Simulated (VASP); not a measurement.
# Nb in VASP: notebook, part 2 of 2

VASP 6.6.1. Earlier steps stand in the parts before.

### Step 4. Single point, LDA (strain -0.030 along x and y, -0.030 along z)

Contents of INCAR:

```
PREC = Accurate ; ENCUT = 500
EDIFF = 1E-6 ; ISMEAR = 0
SIGMA = 0.15 ; LREAL = False
LASPH = True ; NELM = 120
ALGO = Normal ; ISIF = 2
LWAVE = False ; LCHARG = False
GGA = CA ; NBANDS = 12
GGA_COMPAT = False
```

Contents of KPOINTS:

```
regular mesh
0
Gamma
  20 20 20
```

Contents of POSCAR:

```
Nb
1.0
    0.0000000000      2.0515500000      2.0515500000
    2.0515500000      0.0000000000      2.0515500000
    2.0515500000      2.0515500000      0.0000000000
Nb
1
Direct
    0.0000000000      0.0000000000      0.0000000000
```

Potentials or basis: VASP PAW LDA potentials, release 64 (Nb_sv).

Command:

```bash
$ cat potpaw_LDA.64/Nb_sv/POTCAR > POTCAR
$ mpirun -np 1 vasp_std > vasp.out
```

OUTCAR:

```text
PREC = Accurate
   ENCUT = 500
   EDIFF = 1E-6
   ISMEAR = 0
   LREAL = False
   LASPH = True
   NELM = 120
   ISIF = 2
   GGA = CA

 ion  position               nearest neighbor table
   1  0.000  0.000  0.000-

  LATTYP: Found a face centered cubic cell.
 ALAT       =     4.1031000000

  Lattice vectors:

 A1 = (   0.0000000000,   2.0515500000,   2.0515500000)
 A2 = (   2.0515500000,   0.0000000000,   2.0515500000)
 A3 = (   2.0515500000,   2.0515500000,   0.0000000000)

Analysis of symmetry for initial positions (statically):
=====================================================================
 Subroutine PRICEL returns:
 Original cell was already a primitive cell.

 Routine SETGRP: Setting up the symmetry group for a
 face centered cubic supercell.

 Subroutine GETGRP returns: Found 48 space group operations
 (whereof 48 operations were pure point group operations)
 out of a pool of 48 trial point group operations.

The static configuration has the point symmetry O_h .

Analysis of symmetry for dynamics (positions and initial velocities):
=====================================================================
 Subroutine PRICEL returns:
 Original cell was already a primitive cell.

 Routine SETGRP: Setting up the symmetry group for a
 face centered cubic supercell.

 Subroutine GETGRP returns: Found 48 space group operations
 (whereof 48 operations were pure point group operations)
 out of a pool of 48 trial point group operations.

The dynamic configuration has the point symmetry O_h .

 Subroutine INISYM returns: Found 48 space group operations
 (whereof 48 operations are pure point group operations),
 and found     1 'primitive' translations

----------------------------------------------------------------------------------------

                                     Primitive cell

  volume of cell :      17.2694

  direct lattice vectors                    reciprocal lattice vectors
     0.000000000  2.051550000  2.051550000    -0.243718164  0.243718164  0.243718164
     2.051550000  0.000000000  2.051550000     0.243718164 -0.243718164  0.243718164
     2.051550000  2.051550000  0.000000000     0.243718164  0.243718164 -0.243718164

  length of vectors
     2.901329834  2.901329834  2.901329834     0.422132243  0.422132243  0.422132243

  position of ions in fractional coordinates (direct lattice)
     0.000000000  0.000000000  0.000000000

  ion indices of the primitive-cell ions
   primitive index   ion index
                 1           1

----------------------------------------------------------------------------------------

 KPOINTS: regular mesh

Automatic generation of k-mesh.
 Grid dimensions read from file:
 generate k-points for:   20   20   20

 Generating k-lattice:

  Cartesian coordinates                     Fractional coordinates (reciprocal lattice)
    -0.012185908  0.012185908  0.012185908     0.050000000  0.000000000  0.000000000
     0.012185908 -0.012185908  0.012185908     0.000000000  0.050000000  0.000000000
     0.012185908  0.012185908 -0.012185908     0.000000000  0.000000000  0.050000000

  Length of vectors
     0.021106612  0.021106612  0.021106612

  Shift w.r.t. Gamma in fractional coordinates (k-lattice)
     0.000000000  0.000000000  0.000000000

 Subroutine IBZKPT returns following result:
 ===========================================

 Found    256 irreducible k-points:

 Following reciprocal coordinates:
            Coordinates               Weight
  0.000000  0.000000  0.000000      1.000000
  0.050000  0.000000  0.000000      8.000000
  0.100000  0.000000  0.000000      8.000000
  0.150000  0.000000  0.000000      8.000000
  0.200000  0.000000  0.000000      8.000000
  0.250000  0.000000  0.000000      8.000000
[... 16 lines left out ...]
 -0.400000  0.050000  0.000000     24.000000
 -0.350000  0.050000  0.000000     24.000000
 [... further k-points ...]
   k-points           NKPTS =    256   k-points in BZ     NKDIM =    256   number of bands    NBANDS=     12
   number of dos      NEDOS =    301   number of ions     NIONS =      1
   total plane-waves  NPLWV =  13824
   dimension x,y,z NGX =    24 NGY =   24 NGZ =   24
   dimension x,y,z NGXF=    48 NGYF=   48 NGZF=   48
   ions per type =               1
   NGX,Y,Z   is equivalent  to a cutoff of  13.75, 13.75, 13.75 a.u.
   NGXF,Y,Z  is equivalent  to a cutoff of  27.50, 27.50, 27.50 a.u.
 SYSTEM =  unknown system
   PREC   = accura    normal or accurate (medium, high low for compatibility)
   ISTART =      0    job   : 0-new  1-cont  2-samecut
   ICHARG =      2    charge: 1-file 2-atom 10-const
   ISPIN  =      1    spin polarized calculation?
   LNONCOLLINEAR =      F non collinear calculations
   LSORBIT =      F    spin-orbit coupling
   LASPH  =      T    aspherical Exc in radial PAW
   ENCUT  =  500.0 eV  36.75 Ry    6.06 a.u.   5.29  5.29  5.29*2*pi/ulx,y,z
   NELM   =    120;   NELMIN=  2; NELMDL= -5     # of ELM steps
   EDIFF  = 0.1E-05   stopping-criterion for ELM
   LREAL  =      F    real-space projection
   EDIFFG = 0.1E-04   stopping-criterion for IOM
   NSW    =      0    number of steps for IOM
   IBRION =     -1    ionic relax: 0-MD 1-quasi-New 2-CG
   NFREE  =      0    steps in history (QN), initial steepest desc. (CG)
   ISIF   =      2    stress and relaxation
   ISYM   =      2    0-nonsym 1-usesym 2-fastsym
   POTIM  = 0.5000    time-step for ionic-motion
   TEBEG  =    0.0;   TEEND  =   0.0 temperature during run
   PSTRESS=    0.0 pullay stress
   NELECT =      13.0000    total number of electrons
   NUPDOWN=      -1.0000    fix difference up-down
   EMIN   =  10.00;   EMAX   =-10.00  energy-range for DOS
   EFERMI =   0.00;   METHOD = LEGACY
   ISMEAR =     0;   SIGMA  =   0.15  broadening in eV -4-tet -1-fermi 0-gaus
   EFERMI_NEDOS =   21; number of points for ismear=-14 and -15
   IALGO  =     38    algorithm
   IMIX   =      4    mixing-type and parameters
     AMIX     =   0.40;   BMIX     =  1.00
     AMIX_MAG =   1.60;   BMIX_MAG =  1.00
  volume/ion in A,a.u.               =      17.27       116.54
  Fermi-wavevector in a.u.,A,eV,Ry     =   1.489237  2.814250 30.175370  2.217827
  Thomas-Fermi vector in A             =   2.602171
   LORBIT       =      0    0 simple, 1 ext, 2 COOP (PROOUT), +10 PAW based schemes
   GGA     = CA    functional components
   LHFCALC =     F    Hartree Fock is set to
   AEXX    =    0.0000 exact exchange contribution
   IVDW    =     0    specifies the selected vdW correction
   LEPSILON=     F    determine dielectric tensor
   LRPA    =     F    only Hartree local field effects (RPA)
 non-spin polarized calculation
 Gauss-broadening in eV      SIGMA  =   0.15
  energy-cutoff  :      500.00
  volume of cell :       17.27
 maximum number of plane-waves:       450
 NGX is ok and might be reduce to    24

 number of electron      12.9999999 magnetization

 Free energy of the ion-electron system (eV)
  ---------------------------------------------------
  ext. energy  EPLUGINS =         0.00000000
  ---------------------------------------------------
  free energy    TOTEN  =       -10.89185295 eV

  energy without entropy =      -10.87553814  energy(sigma->0) =      -10.88369555

 E-fermi :  11.9779     XC(G=0): -12.9342

 val. band max:       11.9656437436   @ k =   0.4500   0.1500   0.0000
 cond. band min:      11.9834953341   @ k =  -0.3500   0.3500   0.0500
 fundamental gap:      0.0178515905
 Fermi energy:        11.9779263500

 k-point     1 :       0.0000    0.0000    0.0000
  band No.  band energies     occupation
      1     -42.4324      2.00000
      2     -17.7946      2.00000
      3     -17.7946      2.00000
      4     -17.7946      2.00000
      5       5.5904      2.00000
      6      11.9939      0.88060
      7      11.9939      0.88060
      8      11.9939      0.88060
      9      14.8883      0.00000
     10      14.8883      0.00000
     11      23.9213      0.00000
     12      29.0065      0.00000
[... 331 lines left out ...]
 k-point    24 :      -0.3500    0.0500    0.0000
  band No.  band energies     occupation
      1     -42.1979      2.00000
      2     -19.1122      2.00000
      3     -18.0062      2.00000
      4     -17.9524      2.00000
      5       7.9756      2.00000
      6      11.9155      1.44370
      7      12.0572      0.45456
      8      12.2895      0.00331
      9      15.8650      0.00000
     10      16.7060      0.00000
     11      23.4983      0.00000
     12      26.5557      0.00000

 [... further k-points ...]

------------------------ aborting loop because EDIFF is reached ----------------------------------------

  FORCE on cell =-STRESS in cart. coord.  units (eV):
  Direction    XX          YY          ZZ          XY          YZ          ZX
  --------------------------------------------------------------------------------------
  -------------------------------------------------------------------------------------
  Total        0.5200667      0.5200667      0.5200667     -0.0000000      0.0000000      0.0000000
  in kB       48.2495532     48.2495532     48.2495532     -0.0000000      0.0000000      0.0000000
  external PRESSURE =      48.2495532 kB  Pullay stress =       0.0000000 kB

 VOLUME and BASIS-vectors are now :
 -----------------------------------------------------------------------------
  energy-cutoff  :      500.00
  volume of cell :       17.27
      direct lattice vectors                 reciprocal lattice vectors
     0.000000000  2.051550000  2.051550000    -0.243718164  0.243718164  0.243718164
     2.051550000  0.000000000  2.051550000     0.243718164 -0.243718164  0.243718164
     2.051550000  2.051550000  0.000000000     0.243718164  0.243718164 -0.243718164

 POSITION                                       TOTAL-FORCE (eV/Angst)
 -----------------------------------------------------------------------------------
      0.00000      0.00000      0.00000         0.000000      0.000000      0.000000
 -----------------------------------------------------------------------------------
    total drift:                                0.000000      0.000000      0.000000

  FREE ENERGIE OF THE ION-ELECTRON SYSTEM (eV)
  ---------------------------------------------------
  free  energy   TOTEN  =       -10.8918529516 eV

  energy  without entropy=      -10.8755381450  energy(sigma->0) =      -10.88369555
```

stdout:

```text
POSCAR found type information on POSCAR Nb
 POSCAR found :  1 types and       1 ions
 scaLAPACK will be used
 LDA part: xc-table for (Slater(with rela. corr.)+CA(PZ))
 , standard interpolation
 POSCAR, INCAR and KPOINTS ok, starting setup
 FFT: planning ... GRIDC
 FFT: planning ... GRID_SOFT
 FFT: planning ... GRID
 WAVECAR not read
 entering main loop
```

Wall time 27 s (1 thread of Intel Xeon (Emerald Rapids), shared host); peak memory 0.16 GiB.

Results:

```
Free energy            : -10.8919 eV
Pressure               : 4.8 GPa
Band gap on the k mesh : zero (an odd number of electrons rules out a gap without spin polarisation)
```

Levels at points of the mesh, in eV from the Fermi level:
| k point | band 3 | band 4 | band 5 | band 6 | band 7 | band 8 | band 9 | band 10 |
| --- | --- | --- | --- | --- | --- | --- | --- | --- |
| (0.00, 0.00, 0.00) | -29.77 | -29.77 | -6.39 | 0.02 | 0.02 | 0.02 | 2.91 | 2.91 |
| (0.50, 0.00, 0.00) | -29.97 | -29.97 | -4.17 | -0.21 | -0.21 | 1.77 | 5.16 | 5.16 |
| (0.50, 0.50, 0.00) | -30.33 | -30.33 | -4.54 | -3.76 | 4.16 | 5.12 | 5.82 | 5.82 |

Caveat: the cell differs from its parent crystal (strain -0.030 along x and y, -0.030 along z); the cell stands under pressure.

### Step 5. Summary

```csv
cell,gap on the mesh (eV),pressure (GPa)
"a = 2.947, b = 2.947, c = 2.991 Å, angles 59.5, 59.5, 61.0°, 1 atom",none,-6.3
"a = 3.036, b = 3.036, c = 3.081 Å, angles 59.5, 59.5, 61.0°, 1 atom",none,-18.4
"a = 2.901 Å, angles 60.0°, 1 atom",none,4.8
```

Alike in all rows: task single point; level LDA; potentials or basis VASP PAW LDA potentials, release 64 (Nb_sv); no spin polarisation; k mesh 20 × 20 × 20; cutoff (eV) 500; smearing gaussian 0.15 eV.

Caveats: the stress differs along the axes, from -12 to -3 GPa (at least some runs); the stress differs along the axes, from -23 to -16 GPa (at least some runs); the cell stands under pressure (at least some runs).

Total energies depend on the potentials used, so only differences within one code and one set of settings carry meaning.
